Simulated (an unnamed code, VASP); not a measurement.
**Two plane-wave programs on KNaHCl**

```
K Na H Cl
1.0
     4.33341    0.00000    0.00000
    -2.16670    3.75284    0.00000
     0.00000    0.00000    6.56735
K Na H Cl
1 1 1 1
Direct
  0.33333 0.66667 0.05378
  0.00000 0.00000 0.56185
  0.00000 0.00000 0.88414
  0.66667 0.33333 0.38013
```

Change from the starting cell: species swapped into the BaGaGeH type (P3m1, No. 156).

Alike in both runs: functional PBE; k mesh 4 × 4 × 3; occupations gaussian, width 0.15 eV; no spin polarisation.

The unnamed code relaxed the structure, and its values are those at the end. VASP's run is a single point on that final structure, the one shown.

```csv
,VASP,unnamed code
version,VASP 6.6.1,unnamed code
potentials or method,"VASP PAW PBE potentials, release 64 (K_sv, Na_pv, H, Cl), cutoff 500 eV","scalar-relativistic, plane waves, PAW"
valence electrons in the cell,24,26
```

The unnamed code gave:

| Property | Result |
| --- | --- |
| gap on the k mesh at the Fermi level (eV) | 3.48 |
| least direct gap on the mesh (eV) | 4.00 |
| pressure (GPa) | 0.0 |
| rms of the force components (eV/Å) | 0.021 |

Problem. Estimate VASP's values.

Solution. gap on the k mesh at the Fermi level (eV): 3.48; least direct gap on the mesh (eV): 4.00; pressure (GPa): -0.1; rms of the force components (eV/Å): 0.021.

The functional is the same, so the differences come from potentials, cutoffs and numerics. VASP's potentials hold 24 valence electrons a cell and the unnamed code's 26, so a difference there can come from the potentials and not from the codes.

Time and hardware:

|  | unnamed code | VASP |
| --- | --- | --- |
| wall time | 16 s | not given |
| run on | 1 thread | 1 core |
| processor | Arm Neoverse V1 | Intel Xeon 8259CL |
| launch command | `dft run input.yaml --threads 1 --pin off --max-ram 2560MiB --backend cpu --events-out ev --progress --plain --runs-dir out` | `mpirun -np 1 vasp_std > vasp.out` |

Each time is that of a single run on a host shared with other jobs, which can slow it. The unnamed code's time covers its whole relaxation, of 7 steps. The unnamed code was a development build.
